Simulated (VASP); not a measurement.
Set up this calculation in VASP 6.6.1, as the native input.

* Task: single point
* Functional: PBE
* Potentials or basis: VASP PAW PBE potentials, release 64 (Ir, Cs_sv)
* Cutoff: 500 eV
* k mesh: 8 × 8 × 8
* Occupations: gaussian, width 0.162 eV
* Spin: no spin polarisation
* Dipole correction: no
* Further INCAR settings: ALGO = Normal; EDIFF = 1e-06; NBANDS = 26

The structure of CsIr3 lies in POSCAR:

```
CsIr3
1.0
    4.4537760000      0.0000000000      0.0000000000
    0.0000000000      4.4537760000      0.0000000000
    0.0000000000      0.0000000000      4.4537760000
Ir Cs
3 1
Direct
    0.0000000000      0.5000000000      0.5000000000
    0.5000000000      0.0000000000      0.5000000000
    0.5000000000      0.5000000000      0.0000000000
    0.0000000000      0.0000000000      0.0000000000
```

The input as run:

INCAR

```
SYSTEM = CsIr3
  ALGO = Normal
  EDIFF = 1E-6
  ENCUT = 500
  GGA = PE
  GGA_COMPAT = .False.
  ISIF = 2
  ISMEAR = 0
  LASPH = .True.
  LCHARG = .False.
  LREAL = .False.
  LWAVE = .False.
  NBANDS = 26
  NELM = 120
  PREC = Accurate
  SIGMA = 0.162
```

KPOINTS

```
k-points
0
Gamma
  8 8 8
  0 0 0
```

Potentials or basis: VASP PAW PBE potentials, release 64 (Ir, Cs_sv).

The run is started by

```sh
$ cat potpaw_PBE.64/Ir/POTCAR potpaw_PBE.64/Cs_sv/POTCAR > POTCAR
$ mpirun -np 1 vasp_std > vasp.out
```

Results of the run:

```yaml
Pressure: -13.4 GPa
Band_gap_on_the_k_mesh: zero (bands 18 and 19 overlap by 1.22 eV)
```

Caveat: the cell stands under tension; spin-orbit coupling is left out, which moves the levels of the heavy elements.

Wall time 43 s on 1 thread of Intel Xeon 8481C, on a shared host, peak memory 0.22 GiB.
